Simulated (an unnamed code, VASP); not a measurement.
# Li3GeN: VASP beside the unnamed code

```
Li Ge N
1.0
     1.84338    1.06427    5.34130
    -1.84338    1.06427    5.34130
     0.00000   -2.12855    5.34130
Li Ge N
3 1 1
Direct
  0.65134 0.65134 0.65134
  0.36756 0.36756 0.36756
  0.13255 0.13255 0.13255
  0.89356 0.89356 0.89356
  0.01300 0.01300 0.01300
```

Alike in both runs: functional PBE; k mesh 5 × 5 × 5; occupations gaussian, width 0.2 eV; no spin polarisation.

The unnamed code relaxed the structure, and its values are those at the end. VASP's run is a single point on that final structure, the one shown.

|  | VASP | unnamed code |
| --- | --- | --- |
| version | VASP 6.6.1 | unnamed code |
| potentials or method | VASP PAW PBE potentials, release 64 (Li_sv, Ge_d, N) | scalar-relativistic, plane waves, PAW |
| plane-wave cutoff (eV) | 520 | 420 |
| valence electrons in the cell | 28 | 28 |

```csv
,VASP,unnamed code,unnamed code less VASP
gap on the k mesh at the Fermi level (eV),none,none,-
rms of the force components (eV/Å),0.039,0.033,-0.0063
```

A gap of «none» marks a metal or a gap that the smearing closes.

The k mesh is coarse, so the values compare programs but aren't converged. Noted on VASP's run: the cutoff is under 1.25 times that of the potentials, so the pressure is a little rough.

How long it took:

|  | VASP | unnamed code |
| --- | --- | --- |
| wall time | not given | 13 s |
| run on | 1 core | 1 thread |
| processor | Intel Xeon 6975P-C (Granite Rapids) | Intel Xeon 6975P-C (Granite Rapids) |
| launch command | `mpirun -np 1 vasp_std > vasp.out` | `dft run input.yaml --threads 1 --pin off --max-ram 2560MiB --backend cpu --events-out ev --progress --plain --runs-dir out` |

Each time is that of a single run on a host shared with other jobs, which can slow it. The unnamed code's time covers its whole relaxation, of 6 steps. The unnamed code was a development build. These times show the scale of the cost.
